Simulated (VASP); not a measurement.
# Mo (Fm-3m) in VASP: notebook

Runs on Mo. Level: PBE. Tasks: density of states, electric field gradients.

Program: VASP 6.6.1. These are calculated values, not measurements. Logs are shortened: lines on timing, memory, paths and dates and some standing lists are left out, and cuts for length are marked.

### Step 1. The cell of the first run

The structure is cubic, space group Fm-3m (No. 225). The conventional cell has a = 4.002 Å, b = 4.002 Å, c = 4.002 Å, α = 90.00°, β = 90.00°, γ = 90.00°. Within 3.7 Å of Mo (site symmetry m-3m) lie 12 Mo at 2.83 Å.

### Step 2. Density of states, PBE

Contents of POSCAR:

```
Mo
1.0
    0.0000000000      2.0010482928      2.0010482928
    2.0010482928      0.0000000000      2.0010482928
    2.0010482928      2.0010482928      0.0000000000
Mo
1
Direct
    0.0000000000      0.0000000000      0.0000000000
```

Contents of INCAR.step1:

```
SYSTEM = Mo
ALGO = Normal ; EDIFF = 1E-6
ENCUT = 520 ; GGA = PE
ISIF = 2 ; ISMEAR = -1
LASPH = .TRUE. ; LCHARG = .TRUE.
LMAXMIX = 4 ; LREAL = .FALSE.
LWAVE = .FALSE. ; NBANDS = 13
NELM = 80 ; PREC = Accurate
SIGMA = 0.05
```

Contents of KPOINTS.step1:

```
k-points
0
G
  18 18 18
  0 0 0
```

Contents of INCAR.step2:

```
SYSTEM = Mo
ALGO = Normal ; EDIFF = 1E-6
ENCUT = 520 ; GGA = PE
ICHARG = 11 ; ISIF = 2
ISMEAR = -5 ; LASPH = .TRUE.
LCHARG = .FALSE. ; LMAXMIX = 4
LORBIT = 10 ; LREAL = .FALSE.
LWAVE = .FALSE. ; NBANDS = 13
NEDOS = 1001 ; NELM = 80
PREC = Accurate ; SIGMA = 0.05
```

Contents of KPOINTS.step2:

```
k-points
0
G
  27 27 27
  0 0 0
```

Potentials or basis: VASP PAW PBE potentials, release 64 (Mo_sv).

Launch:

```bash
cat potpaw_PBE.64/Mo_sv/POTCAR > POTCAR
cp INCAR.step1 INCAR
cp KPOINTS.step1 KPOINTS
mpirun -np 1 vasp_std > vasp.out
cp INCAR.step2 INCAR
cp KPOINTS.step2 KPOINTS
mpirun -np 1 vasp_std > vasp.out
```

OUTCAR:

```text
SYSTEM = Mo
   EDIFF = 1E-6
   ENCUT = 520
   GGA = PE
   ICHARG = 11
   ISIF = 2
   ISMEAR = -5
   LASPH = .TRUE.
   LORBIT = 10
   LREAL = .FALSE.
   NELM = 80
   PREC = Accurate

 ion  position               nearest neighbor table
   1  0.000  0.000  0.000-

  LATTYP: Found a face centered cubic cell.
 ALAT       =     4.0020965856

  Lattice vectors:

 A1 = (   0.0000000000,   2.0010482928,   2.0010482928)
 A2 = (   2.0010482928,   0.0000000000,   2.0010482928)
 A3 = (   2.0010482928,   2.0010482928,   0.0000000000)

Analysis of symmetry for initial positions (statically):
=====================================================================
 Subroutine PRICEL returns:
 Original cell was already a primitive cell.

 Routine SETGRP: Setting up the symmetry group for a
 face centered cubic supercell.

 Subroutine GETGRP returns: Found 48 space group operations
 (whereof 48 operations were pure point group operations)
 out of a pool of 48 trial point group operations.

The static configuration has the point symmetry O_h .

Analysis of symmetry for dynamics (positions and initial velocities):
=====================================================================
 Subroutine PRICEL returns:
 Original cell was already a primitive cell.

 Routine SETGRP: Setting up the symmetry group for a
 face centered cubic supercell.

 Subroutine GETGRP returns: Found 48 space group operations
 (whereof 48 operations were pure point group operations)
 out of a pool of 48 trial point group operations.

The dynamic configuration has the point symmetry O_h .

 Subroutine INISYM returns: Found 48 space group operations
 (whereof 48 operations are pure point group operations),
 and found     1 'primitive' translations

----------------------------------------------------------------------------------------

                                     Primitive cell

  volume of cell :      16.0252

  direct lattice vectors                    reciprocal lattice vectors
     0.000000000  2.001048293  2.001048293    -0.249869032  0.249869032  0.249869032
     2.001048293  0.000000000  2.001048293     0.249869032 -0.249869032  0.249869032
     2.001048293  2.001048293  0.000000000     0.249869032  0.249869032 -0.249869032

  length of vectors
     2.829909635  2.829909635  2.829909635     0.432785859  0.432785859  0.432785859

  position of ions in fractional coordinates (direct lattice)
     0.000000000  0.000000000  0.000000000

  ion indices of the primitive-cell ions
   primitive index   ion index
                 1           1

----------------------------------------------------------------------------------------

 KPOINTS: k-points

Automatic generation of k-mesh.
 Grid dimensions read from file:
 generate k-points for:   27   27   27

 Generating k-lattice:

  Cartesian coordinates                     Fractional coordinates (reciprocal lattice)
    -0.009254409  0.009254409  0.009254409     0.037037037  0.000000000  0.000000000
     0.009254409 -0.009254409  0.009254409     0.000000000  0.037037037  0.000000000
     0.009254409  0.009254409 -0.009254409     0.000000000  0.000000000  0.037037037

  Length of vectors
     0.016029106  0.016029106  0.016029106

  Shift w.r.t. Gamma in fractional coordinates (k-lattice)
     0.000000000  0.000000000  0.000000000

 TETIRR: Found   2653 inequivalent tetrahedra from   118098

 Subroutine IBZKPT returns following result:
 ===========================================

 Found    560 irreducible k-points:

 Following reciprocal coordinates:
            Coordinates               Weight
  0.000000  0.000000  0.000000      1.000000
  0.037037  0.000000  0.000000      8.000000
  0.074074  0.000000  0.000000      8.000000
  0.111111  0.000000  0.000000      8.000000
  0.148148  0.000000  0.000000      8.000000
  0.185185  0.000000  0.000000      8.000000
[... 16 lines left out ...]
  0.333333  0.037037  0.000000     24.000000
  0.370370  0.037037  0.000000     24.000000
 [... further k-points ...]
   k-points           NKPTS =    560   k-points in BZ     NKDIM =    560   number of bands    NBANDS=     13
   number of dos      NEDOS =   1001   number of ions     NIONS =      1
   total plane-waves  NPLWV =  13824
   dimension x,y,z NGX =    24 NGY =   24 NGZ =   24
   dimension x,y,z NGXF=    48 NGYF=   48 NGZF=   48
   ions per type =               1
   NGX,Y,Z   is equivalent  to a cutoff of  14.10, 14.10, 14.10 a.u.
   NGXF,Y,Z  is equivalent  to a cutoff of  28.20, 28.20, 28.20 a.u.
 SYSTEM =  Mo
   PREC   = accura    normal or accurate (medium, high low for compatibility)
   ISTART =      0    job   : 0-new  1-cont  2-samecut
   ICHARG =     11    charge: 1-file 2-atom 10-const
   ISPIN  =      1    spin polarized calculation?
   LNONCOLLINEAR =      F non collinear calculations
   LSORBIT =      F    spin-orbit coupling
   LASPH  =      T    aspherical Exc in radial PAW
   ENCUT  =  520.0 eV  38.22 Ry    6.18 a.u.   5.26  5.26  5.26*2*pi/ulx,y,z
   NELM   =     80;   NELMIN=  2; NELMDL=  0     # of ELM steps
   EDIFF  = 0.1E-05   stopping-criterion for ELM
   LREAL  =      F    real-space projection
   EDIFFG = 0.1E-04   stopping-criterion for IOM
   NSW    =      0    number of steps for IOM
   IBRION =     -1    ionic relax: 0-MD 1-quasi-New 2-CG
   NFREE  =      0    steps in history (QN), initial steepest desc. (CG)
   ISIF   =      2    stress and relaxation
   ISYM   =      2    0-nonsym 1-usesym 2-fastsym
   POTIM  = 0.5000    time-step for ionic-motion
   TEBEG  =    0.0;   TEEND  =   0.0 temperature during run
   PSTRESS=    0.0 pullay stress
   NELECT =      14.0000    total number of electrons
   NUPDOWN=      -1.0000    fix difference up-down
   EMIN   =  10.00;   EMAX   =-10.00  energy-range for DOS
   EFERMI =   0.00;   METHOD = LEGACY
   ISMEAR =    -5;   SIGMA  =   0.05  broadening in eV -4-tet -1-fermi 0-gaus
   EFERMI_NEDOS =   21; number of points for ismear=-14 and -15
   IALGO  =     38    algorithm
   IMIX   =      4    mixing-type and parameters
     AMIX     =   0.40;   BMIX     =  1.00
     AMIX_MAG =   1.60;   BMIX_MAG =  1.00
  volume/ion in A,a.u.               =      16.03       108.14
  Fermi-wavevector in a.u.,A,eV,Ry     =   1.565008  2.957437 33.324077  2.449251
  Thomas-Fermi vector in A             =   2.667548
   LORBIT       =     10    0 simple, 1 ext, 2 COOP (PROOUT), +10 PAW based schemes
   GGA     = PE    functional components
   LHFCALC =     F    Hartree Fock is set to
   AEXX    =    0.0000 exact exchange contribution
   IVDW    =     0    specifies the selected vdW correction
   LEPSILON=     F    determine dielectric tensor
   LRPA    =     F    only Hartree local field effects (RPA)
 non-spin polarized calculation
 Fermi weights with tetrahedron method with Bloechl corrections
  energy-cutoff  :      520.00
  volume of cell :       16.03
 maximum number of plane-waves:       446
 NGX is ok and might be reduce to    24

 number of electron      14.0000000 magnetization

 Free energy of the ion-electron system (eV)
  ---------------------------------------------------
  ext. energy  EPLUGINS =         0.00000000
  ---------------------------------------------------
  free energy    TOTEN  =       -10.51304723 eV

  energy without entropy =      -10.51304723  energy(sigma->0) =      -10.51304723

 E-fermi :  11.7885     XC(G=0): -13.2321

 val. band max:       11.7892262660   @ k =   0.2593   0.2222   0.0000
 cond. band min:      11.7290174795   @ k =  -0.4074   0.1852   0.0370
 fundamental gap:     -0.0602087866
 Fermi energy:        11.7884639229

 k-point     1 :       0.0000    0.0000    0.0000
  band No.  band energies     occupation
      1     -48.9281      2.00000
      2     -22.2720      2.00000
      3     -22.2720      2.00000
      4     -22.2720      2.00000
      5       5.0505      2.00000
      6      11.0724      2.00000
      7      11.0724      2.00000
      8      11.0724      2.00000
      9      13.7477      0.00000
     10      13.7477      0.00000
     11      24.8826      0.00000
     12      30.1378      0.00000
     13      30.1378      0.00000

 k-point     2 :       0.0370    0.0000    0.0000
  band No.  band energies     occupation
      1     -48.9251      2.00000
      2     -22.2907      2.00000
      3     -22.2744      2.00000
      4     -22.2744      2.00000
      5       5.1070      2.00000
      6      11.0329      2.00000
      7      11.0984      2.00000
      8      11.0984      2.00000
      9      13.7260      0.00000
     10      13.7260      0.00000
     11      24.9923      0.00000
     12      29.8674      0.00000
     13      30.2390      0.00000

 k-point     3 :       0.0741    0.0000    0.0000
  band No.  band energies     occupation
      1     -48.9164      2.00000
      2     -22.3455      2.00000
      3     -22.2812      2.00000
      4     -22.2812      2.00000
      5       5.2734      2.00000
      6      10.9226      2.00000
      7      11.1723      2.00000
      8      11.1723      2.00000
      9      13.6682      0.00000
     10      13.6682      0.00000
     11      25.3089      0.00000
     12      29.2204      0.00000
     13      30.5382      0.00000

 k-point     4 :       0.1111    0.0000    0.0000
  band No.  band energies     occupation
      1     -48.9023      2.00000
      2     -22.4329      2.00000
      3     -22.2922      2.00000
      4     -22.2922      2.00000
      5       5.5388      2.00000
      6      10.7645      2.00000
      7      11.2801      2.00000
      8      11.2801      2.00000
      9      13.5952      0.00000
     10      13.5952      0.00000
     11      25.7900      0.00000
     12      28.4439      0.00000
     13      31.0235      0.00000

 k-point     5 :       0.1481    0.0000    0.0000
  band No.  band energies     occupation
      1     -48.8837      2.00000
      2     -22.5475      2.00000
      3     -22.3068      2.00000
      4     -22.3068      2.00000
      5       5.8835      2.00000
      6      10.5937      2.00000
      7      11.3960      2.00000
      8      11.3960      2.00000
      9      13.5429      0.00000
     10      13.5429      0.00000
     11      26.3195      0.00000
     12      27.7301      0.00000
     13      31.6773      0.00000
[... 257 lines left out ...]
 k-point    22 :       0.2963    0.0370    0.0000
  band No.  band energies     occupation
      1     -48.7913      2.00000
      2     -23.0787      2.00000
      3     -22.3927      2.00000
      4     -22.3730      2.00000
      5       7.1812      2.00000
      6      10.6224      2.00000
      7      11.3428      2.00000
      8      11.4407      2.00000
      9      13.9537      0.00000
     10      14.4004      0.00000
     11      24.9212      0.00000
     12      28.1479      0.00000
     13      34.1396      0.00000

 k-point    23 :       0.3333    0.0370    0.0000
  band No.  band energies     occupation
      1     -48.7666      2.00000
      2     -23.2170      2.00000
      3     -22.4102      2.00000
      4     -22.3931      2.00000
      5       7.3015      2.00000
      6      11.0429      2.00000
      7      11.2067      2.00000
      8      11.3258      2.00000
      9      14.3674      0.00000
     10      14.7571      0.00000
     11      24.3930      0.00000
     12      27.5650      0.00000
     13      33.4704      0.00000

 k-point    24 :       0.3704    0.0370    0.0000
  band No.  band energies     occupation
      1     -48.7444      2.00000
      2     -23.3392      2.00000
      3     -22.4249      2.00000
      4     -22.4118      2.00000
      5       7.3259      2.00000
      6      11.0715      2.00000
      7      11.2038      2.00000
      8      11.5985      1.84843
      9      14.8111      0.00000
     10      15.1202      0.00000
     11      23.9287      0.00000
     12      26.7199      0.00000
     13      32.5084      0.00000

 [... further k-points ...]
[... 5 lines left out ...]
  --------------------------------------------------------------------------------------
  -------------------------------------------------------------------------------------
  Total        0.0525662      0.0525662      0.0525662     -0.0000000      0.0000000     -0.0000000
  in kB        5.2555027      5.2555027      5.2555027     -0.0000000      0.0000000     -0.0000000
  external PRESSURE =       5.2555027 kB  Pullay stress =       0.0000000 kB

 VOLUME and BASIS-vectors are now :
 -----------------------------------------------------------------------------
  energy-cutoff  :      520.00
  volume of cell :       16.03
      direct lattice vectors                 reciprocal lattice vectors
     0.000000000  2.001048293  2.001048293    -0.249869032  0.249869032  0.249869032
     2.001048293  0.000000000  2.001048293     0.249869032 -0.249869032  0.249869032
     2.001048293  2.001048293  0.000000000     0.249869032  0.249869032 -0.249869032

 POSITION                                       TOTAL-FORCE (eV/Angst)
 -----------------------------------------------------------------------------------
      0.00000      0.00000      0.00000         0.000000      0.000000      0.000000
 -----------------------------------------------------------------------------------
    total drift:                               -0.000000      0.000000      0.000000

  FREE ENERGIE OF THE ION-ELECTRON SYSTEM (eV)
  ---------------------------------------------------
  free  energy   TOTEN  =       -10.5130472340 eV

  energy  without entropy=      -10.5130472340  energy(sigma->0) =      -10.51304723

 total charge

# of ion       s       p       d       tot
------------------------------------------
    1        2.383   6.176   3.921  12.479
```

Wall time 50 s (1 thread of Intel Xeon Platinum 8488C (Sapphire Rapids), shared host); peak memory 0.22 GiB.

What came out:

* Valence electrons inside the program's atomic spheres: Mo 12.48

Caveat: tetrahedron occupations give inexact forces and stress in metals.

### Step 3. Electric field gradients, PBE (volume scaled by 0.9405)

Contents of INCAR:

```
PREC = Accurate
ENCUT = 520
EDIFF = 1E-8
ISMEAR = -1
SIGMA = 0.05
LREAL = F
LASPH = T
NELM = 80
ALGO = Normal
ISIF = 2
LWAVE = F
LCHARG = F
GGA = PE
LEFG = T
NBANDS = 13
```

Contents of KPOINTS:

```
Automatic mesh
0
Gamma
  18 18 18
```

Contents of POSCAR:

```
Mo
1.0
    0.0000000000      1.9605466019      1.9605466019
    1.9605466019      0.0000000000      1.9605466019
    1.9605466019      1.9605466019      0.0000000000
Mo
1
Direct
    0.0000000000      0.0000000000      0.0000000000
```

Potentials or basis: VASP PAW PBE potentials, release 64 (Mo_sv).

Launch:

```bash
cat potpaw_PBE.64/Mo_sv/POTCAR > POTCAR
mpirun -np 1 vasp_std > vasp.out
```

OUTCAR:

```text
PREC = Accurate
   ENCUT = 520
   EDIFF = 1E-8
   ISMEAR = -1
   LREAL = F
   LASPH = T
   NELM = 80
   ISIF = 2
   GGA = PE

 ion  position               nearest neighbor table
   1  0.000  0.000  0.000-

  LATTYP: Found a face centered cubic cell.
 ALAT       =     3.9210932038

  Lattice vectors:

 A1 = (   0.0000000000,   1.9605466019,   1.9605466019)
 A2 = (   1.9605466019,   0.0000000000,   1.9605466019)
 A3 = (   1.9605466019,   1.9605466019,   0.0000000000)

Analysis of symmetry for initial positions (statically):
=====================================================================
 Subroutine PRICEL returns:
 Original cell was already a primitive cell.

 Routine SETGRP: Setting up the symmetry group for a
 face centered cubic supercell.

 Subroutine GETGRP returns: Found 48 space group operations
[... 564 lines left out ...]
  external PRESSURE =     172.5631081 kB  Pullay stress =       0.0000000 kB

 VOLUME and BASIS-vectors are now :
 -----------------------------------------------------------------------------
  energy-cutoff  :      520.00
  volume of cell :       15.07
      direct lattice vectors                 reciprocal lattice vectors
     0.000000000  1.960546602  1.960546602    -0.255030918  0.255030918  0.255030918
     1.960546602  0.000000000  1.960546602     0.255030918 -0.255030918  0.255030918
     1.960546602  1.960546602  0.000000000     0.255030918  0.255030918 -0.255030918

 POSITION                                       TOTAL-FORCE (eV/Angst)
 -----------------------------------------------------------------------------------
      0.00000      0.00000      0.00000         0.000000      0.000000      0.000000
 -----------------------------------------------------------------------------------
    total drift:                               -0.000000      0.000000     -0.000000

  FREE ENERGIE OF THE ION-ELECTRON SYSTEM (eV)
  ---------------------------------------------------
  free  energy   TOTEN  =       -10.4673504721 eV

  energy  without entropy=      -10.4577038249  energy(sigma->0) =      -10.46252715

 Electric field gradients (V/A^2)
---------------------------------------------------------------------
 ion       V_xx      V_yy      V_zz      V_xy      V_xz      V_yz
---------------------------------------------------------------------
   1      -0.000    -0.000     0.000     0.000     0.000     0.000
---------------------------------------------------------------------

 Electric field gradients after diagonalization (V/A^2)
 (convention: |V_zz| > |V_xx| > |V_yy|)
----------------------------------------------------------------------
 ion       V_xx      V_yy      V_zz     asymmetry (V_yy - V_xx)/ V_zz
----------------------------------------------------------------------
   1      -0.000    -0.000     0.001       0.000
----------------------------------------------------------------------

           NMR quadrupolar parameters

 Cq : quadrupolar parameter    Cq=e*Q*V_zz/h
 eta: asymmetry parameters     (V_yy - V_xx)/ V_zz
 Q  : nuclear electric quadrupole moment in mb (millibarn)
----------------------------------------------------------------------
 ion       Cq(MHz)       eta       Q (mb)
----------------------------------------------------------------------
   1       0.000       0.000       1.000
----------------------------------------------------------------------
```

OSZICAR:

```text
N       E                     dE             d eps       ncg     rms          rms(c)
DAV:   1     0.931100291783E+02    0.93110E+02   -0.80163E+03  5110   0.111E+03
DAV:   2    -0.986704334190E+01   -0.10298E+03   -0.99192E+02  5850   0.314E+02
DAV:   3    -0.110143046902E+02   -0.11473E+01   -0.11431E+01  5515   0.329E+01
DAV:   4    -0.110168143433E+02   -0.25097E-02   -0.25096E-02  5765   0.188E+00
DAV:   5    -0.110168301962E+02   -0.15853E-04   -0.15853E-04  5650   0.132E-01    0.154E+01
DAV:   6    -0.105417858652E+02    0.47504E+00   -0.59783E-01  5225   0.942E+00    0.474E+00
DAV:   7    -0.104708739049E+02    0.70912E-01   -0.13313E-01  5615   0.426E+00    0.716E-01
DAV:   8    -0.104673033565E+02    0.35705E-02   -0.34812E-03  5185   0.746E-01    0.126E-01
DAV:   9    -0.104673410776E+02   -0.37721E-04   -0.65684E-05  6114   0.982E-02    0.701E-02
DAV:  10    -0.104673502363E+02   -0.91587E-05   -0.11105E-05  5265   0.399E-02    0.738E-03
DAV:  11    -0.104673506266E+02   -0.39024E-06   -0.94691E-08  5775   0.350E-03    0.114E-03
DAV:  12    -0.104673504646E+02    0.16194E-06   -0.45156E-09  3540   0.776E-04    0.748E-05
DAV:  13    -0.104673504721E+02   -0.74697E-08   -0.19045E-10  2765   0.179E-04
   1 F= -.10467350E+02 E0= -.10462527E+02  d E =-.964665E-02
```

It took 2.2 min on 1 thread of AMD EPYC 7R13, shared host; peak memory 0.13 GiB.

What came out:

* Free energy: -10.4674 eV
* Pressure: 17.3 GPa
* Band gap on the k mesh: zero (band 7 reaches 17.09 eV, above the bottom of band 8 at 11.95 eV)

Levels at points of the mesh, in eV from the Fermi level:
| k point | band 4 | band 5 | band 6 | band 7 | band 8 | band 9 | band 10 | band 11 |
| --- | --- | --- | --- | --- | --- | --- | --- | --- |
| (0.00, 0.00, 0.00) | -33.88 | -6.89 | -0.79 | -0.79 | -0.79 | 2.13 | 2.13 | 13.14 |
| (0.50, 0.00, 0.00) | -34.08 | -4.89 | -1.00 | -1.00 | 1.80 | 4.39 | 4.39 | 12.06 |
| (0.50, 0.50, 0.00) | -34.44 | -5.36 | -4.65 | 4.35 | 4.43 | 5.04 | 5.04 | 13.01 |

Caveat: without QUAD_EFG the Cq values of the log hold for a quadrupole moment of 1 mb, not for the nuclei.

[end of part 1 of 2]
